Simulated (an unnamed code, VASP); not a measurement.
## Zn2Cd3S5 in VASP and in the unnamed code

The input INCAR:

```
ALGO = Normal
EDIFF = 1E-6
ENCUT = 520
GGA = PE
ISIF = 2
ISMEAR = 0
LASPH = T
LCHARG = T
LELF = T
LREAL = F
LVHAR = T
LWAVE = F
NBANDS = 56
NELM = 80
PREC = Accurate
SIGMA = 0.1
```

File KPOINTS:

```
k-points
0
Gamma
  4 4 4
```

File POSCAR:

```
Zn2Cd3S5
1.0
    0.0000000000     -4.0348622000      0.0000000000
    4.0348622000      0.0000000000      0.0000000000
   -2.0174311000      2.0174311000     14.4589529000
Zn Cd S
2 3 5
Direct
    0.6518990000      0.1518990000      0.3037980000
    0.8481010000      0.3481010000      0.6962020000
    0.4462100000      0.9462100000      0.8924200000
    0.0537900000      0.5537900000      0.1075800000
    0.2500000000      0.7500000000      0.5000000000
    0.8040060000      0.8040060000      0.6080120000
    0.3921890000      0.3921890000      0.7843780000
    0.0000000000      0.0000000000      0.0000000000
    0.6078110000      0.6078110000      0.2156220000
    0.1959940000      0.1959940000      0.3919880000
```

Input for the unnamed code:

```yaml
crystal:
  lattice:
    - [0.0, -4.0348622, 0.0]
    - [4.0348622, 0.0, 0.0]
    - [-2.0174311, 2.0174311, 14.4589529]
  atoms:
    - { symbol: Zn, position: [0.651899, 0.151899, 0.303798] }
    - { symbol: Zn, position: [0.848101, 0.348101, 0.696202] }
    - { symbol: Cd, position: [0.44621, 0.94621, 0.89242] }
    - { symbol: Cd, position: [0.05379, 0.55379, 0.10758] }
    - { symbol: Cd, position: [0.25, 0.75, 0.5] }
    - { symbol: S, position: [0.804006, 0.804006, 0.608012] }
    - { symbol: S, position: [0.392189, 0.392189, 0.784378] }
    - { symbol: S, position: [0.0, 0.0, 0.0] }
    - { symbol: S, position: [0.607811, 0.607811, 0.215622] }
    - { symbol: S, position: [0.195994, 0.195994, 0.391988] }
basis:
  ecutwfc: 420
kpoints:
  mp_grid: { grid: [4, 4, 4] }
hamiltonian:
  xc: pbe
scf:
  occupations: { method: gaussian, width: 0.1 }
  lower_state_search: "off"
output:
  forces: true
  stress: true
  eigenvalues: true
```

Alike in both runs: task single point; functional PBE; k mesh 4 × 4 × 4; occupations gaussian, width 0.1 eV; no spin polarisation.

```csv
,VASP,unnamed code
version,VASP 6.6.1,unnamed code
potentials or method,"VASP PAW PBE potentials, release 64 (Zn, Cd, S)","scalar-relativistic, plane waves, PAW"
plane-wave cutoff (eV),520,420
valence electrons in the cell,90,114
```

|  | VASP | unnamed code | unnamed code less VASP |
| --- | --- | --- | --- |
| gap on the k mesh at the Fermi level (eV) | 1.28 | 1.28 | -0.004 |
| least direct gap on the mesh (eV) | 1.28 | 1.28 | -0.004 |
| pressure (GPa) | 0.3 | 0.0 | -0.25 |
| traceless stress, the component that is largest in VASP (GPa) | -0.07 | -0.08 | -0.012 |
| rms of the force components (eV/Å) | 0.010 | 0.002 | -0.0085 |

Atom by atom the forces differ by 0.009 eV/Å (rms over components). With one functional, cell and mesh, what is left measures potentials, basis and numerics. VASP's potentials hold 90 valence electrons a cell and the unnamed code's 114, so a difference there can come from the potentials and not from the codes.

How long it took:

- unnamed code: 2.8 s of wall time on 4 threads of an Intel Xeon Platinum 8488C (Sapphire Rapids), started by `dft run input.yaml --threads 4 --pin off --max-ram 8192MiB --backend cpu --events-out ev --progress --plain --runs-dir out`.

Each run was timed once on a shared host, so it is rough. A run may also have computed things that aren't shown. The unnamed code was a development build.
